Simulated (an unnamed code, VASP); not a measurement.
## One calculation of Hf2Si, two programs

```
Hf Si
1.0
     0.00000    3.13835    3.13835
     3.13835    0.00000    3.13835
     3.13835    3.13835    0.00000
Hf Si
2 1
Direct
  0.25000 0.25000 0.25000
  0.75000 0.75000 0.75000
  0.00000 0.00000 0.00000
```

Alike in both runs: task relaxation of cell and atoms; functional r2SCAN; k mesh 12 × 12 × 12; occupations gaussian, width 0.1 eV; no spin polarisation.

|  | VASP | unnamed code |
| --- | --- | --- |
| version | VASP 6.6.1 | unnamed code |
| potentials or method | VASP PAW PBE potentials, release 64 (Hf_pv, Si) | scalar-relativistic, plane waves, PAW |
| plane-wave cutoff (eV) | 600 | 500 |
| valence electrons in the cell | 24 | 56 |

|  | VASP | unnamed code | unnamed code less VASP |
| --- | --- | --- | --- |
| gap on the k mesh at the Fermi level, each at its own relaxed structure (eV) | none | none | - |
| relaxed volume (Å³/atom) | 20.55 | 20.62 | +0.072 |
| relaxed length of the cell vector where the two differ most in proportion (Å) | 4.434 | 4.439 | +0.0051 |

VASP's potentials were made for PBE, not for r2SCAN. A gap of «none» marks a metal or a gap that the smearing closes. VASP's potentials hold 24 valence electrons a cell and the unnamed code's 56, so a difference there can come from the potentials and not from the codes.

Spin-orbit coupling is off throughout.

Run times:

- unnamed code: 93 s of wall time on 1 thread of an Arm Neoverse V1, started by `dft run input.yaml --threads 1 --pin off --max-ram 3072MiB --backend cpu --events-out ev --progress --plain --runs-dir out`.

Each run was timed once on a host shared with other jobs, which can slow it. The unnamed code's time covers its whole relaxation, of 4 steps. The unnamed code was a development build. These times show the scale of the cost.
